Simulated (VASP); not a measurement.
Wanted: the native input for a VASP 6.6.1 run.

- Task: single point
- Functional: PBEsol
- Potentials or basis: VASP PAW PBE potentials, release 64 (Cs_sv, Br)
- Cutoff: 520 eV
- k mesh: 6 × 6 × 6
- Occupations: gaussian, width 0.02 eV
- Spin: no spin polarisation
- Dipole correction: no
- Further INCAR settings: ALGO = Normal; EDIFF = 1e-07; NBANDS = 15

The structure of CsBr lies in POSCAR:

```
CsBr
1.0
    4.3667911000      0.0000000000      0.2571600000
    0.0000000000      4.1371900800      0.0000000000
    0.2571600000      0.0000000000      4.5094291800
Cs Br
1 1
Direct
    0.0000000000     -0.0233317779      0.0000000000
    0.5000000000      0.5233317779      0.5000000000
```

This cell differs from its parent crystal: strained and its atoms moved.

One way to write it, as run:

INCAR

```
PREC = Accurate
ENCUT = 520
EDIFF = 1E-7
ISMEAR = 0
SIGMA = 0.02
LREAL = False
LASPH = True
NELM = 100
ALGO = Normal
ISIF = 2
LWAVE = False
LCHARG = False
GGA = PS
NBANDS = 15
```

KPOINTS

```
Automatic mesh
0
Gamma
  6 6 6
```

Potentials or basis: VASP PAW PBE potentials, release 64 (Cs_sv, Br).

Run with:

```console
$ cat potpaw_PBE.64/Cs_sv/POTCAR potpaw_PBE.64/Br/POTCAR > POTCAR
$ mpirun -np 1 vasp_std > vasp.out
```

It gave:

```yaml
Pressure: -0.3 GPa
Largest_force: 0.139 eV/Å
Band_gap_on_the_k_mesh: 3.98 eV (least direct gap 4.01 eV)
```

Caveat: the cell differs from its parent crystal (strained and its atoms moved); the PAW data sets were made with another functional, which shifts forces and pressure a little; spin-orbit coupling is left out, which moves the levels of the heavy elements.

Wall time 100 s on 1 thread of Intel Xeon 8259CL (shared host), peak memory 0.26 GiB.
